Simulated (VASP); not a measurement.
Here is a VASP 6.6.1 calculation.

INCAR

```
ALGO = Normal
EDIFF = 1E-7
EDIFFG = -5E-4
ENCUT = 450
GGA = PE
GGA_COMPAT = False
IBRION = 2
ISIF = 2
ISMEAR = 0
LASPH = True
LCHARG = False
LREAL = False
LWAVE = False
NELM = 120
NELMDL = -8
NELMIN = 4
NSW = 80
PREC = Accurate
SIGMA = 0.01
```

Contents of KPOINTS:

```
k-points
0
Gamma
  12 12 1
```

File POSCAR:

```
MoS2
1.0
    3.1687627278      0.0000000000      0.0000000000
   -1.5843813639      2.7442290208      0.0000000000
    0.0000000000      0.0000000000     18.1200000000
S Mo
2 1
Direct
    0.3333333333      0.6666666667      0.4137583191
    0.3333333333      0.6666666667      0.5862416809
    0.6666666667      0.3333333333      0.5000000000
```

Potentials or basis: VASP PAW PBE potentials, release 64 (S, Mo_sv).

Command:

```bash
$ cat potpaw_PBE.64/S/POTCAR potpaw_PBE.64/Mo_sv/POTCAR > POTCAR
$ mpirun -np 1 vasp_std > vasp.out
```

(1) What does it give for the energy gained by relaxing?

(2) What does it give for the band gap on the k mesh?

Answers

(1) 0.1 meV/atom.

(2) 1.73 eV.

The PBE relaxation behind this (3 atoms in its input) needed 1.8 min of wall time on one MPI rank of virtual AMD Turin. The host was shared, so the time is rough.
